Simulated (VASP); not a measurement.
A run of VASP 6.6.1 is set up as follows.

File INCAR:

```
SYSTEM = H
ALGO     = Normal         ! electronic algorithm
EDIFF    = 1E-6           ! SCF threshold, eV
EDIFFG   = -0.01          ! ionic threshold
ENCUT    = 520            ! plane-wave cutoff, eV
GGA      = PE             ! functional
IBRION   = 2              ! ionic algorithm
ISIF     = 2              ! what is computed and relaxed
ISMEAR   = 0              ! smearing method
ISYM     = 0            
IVDW     = 12             ! dispersion correction
LASPH    = .True.         ! aspherical terms in the spheres
LCHARG   = .False.        ! write CHGCAR
LREAL    = .False.        ! projectors in reciprocal space
LWAVE    = .False.        ! write WAVECAR
NELM     = 100            ! most SCF steps
NSW      = 100            ! ionic steps
PREC     = Accurate       ! precision mode
SIGMA    = 0.005          ! smearing width, eV
```

File KPOINTS:

```
k-points
0
Gamma
  1 1 1
  0 0 0
```

Contents of POSCAR:

```
H
1.0
   15.0000000000      0.0000000000      0.0000000000
    0.0000000000     15.5000000000      0.0000000000
    0.0000000000      0.0000000000     16.0000000000
H
2
Direct
    0.4767982093      0.4990469909      0.5011083543
    0.5232017907      0.5009530091      0.4988916457
```

Potentials or basis: VASP PAW PBE potentials, release 64 (H).

Command:

```sh
$ cat potpaw_PBE.64/H/POTCAR > POTCAR
$ mpirun -np 1 vasp_gam > vasp.out
```

Q: Estimate the dispersion energy per atom.

A: -0.001 eV.

Q: Estimate the energy gained by relaxing.

A: 26.6 meV/atom.

Q: What does it give for the gap between the frontier levels?

A: 10.27 eV.

Step by step:
| step | energy change (eV) | largest force (eV/Å) | pressure (GPa) |
| --- | --- | --- | --- |
| 1 | 0.0000 | 2.1514 | 0.02 |
| 2 | 0.2497 | 3.3559 | -0.04 |
| 3 | -0.0530 | 0.0804 | 0.00 |
| 4 | -0.0531 | 0.0131 | 0.00 |
| 5 | -0.0531 | 0.0232 | 0.00 |
| 6 | -0.0531 | 0.0225 | 0.00 |
| 7 | -0.0531 | 0.0204 | 0.00 |
| 8 | -0.0531 | 0.0203 | 0.00 |
| 9 | -0.0531 | 0.0203 | 0.00 |
| 10 | -0.0531 | 0.0202 | 0.00 |
| 11 | -0.0531 | 0.0200 | 0.00 |
| 12 | -0.0531 | 0.0196 | 0.00 |
| 13 | -0.0531 | 0.0189 | 0.00 |
| 14 | -0.0531 | 0.0174 | 0.00 |
| 15 | -0.0531 | 0.0144 | 0.00 |
| 16 | -0.0531 | 0.0084 | 0.00 |

The PBE+D3(BJ) relaxation behind this (2 atoms in its input) took 12 min on one MPI rank of Intel Xeon Platinum 8375C (Ice Lake). The host was shared, so the time is rough.
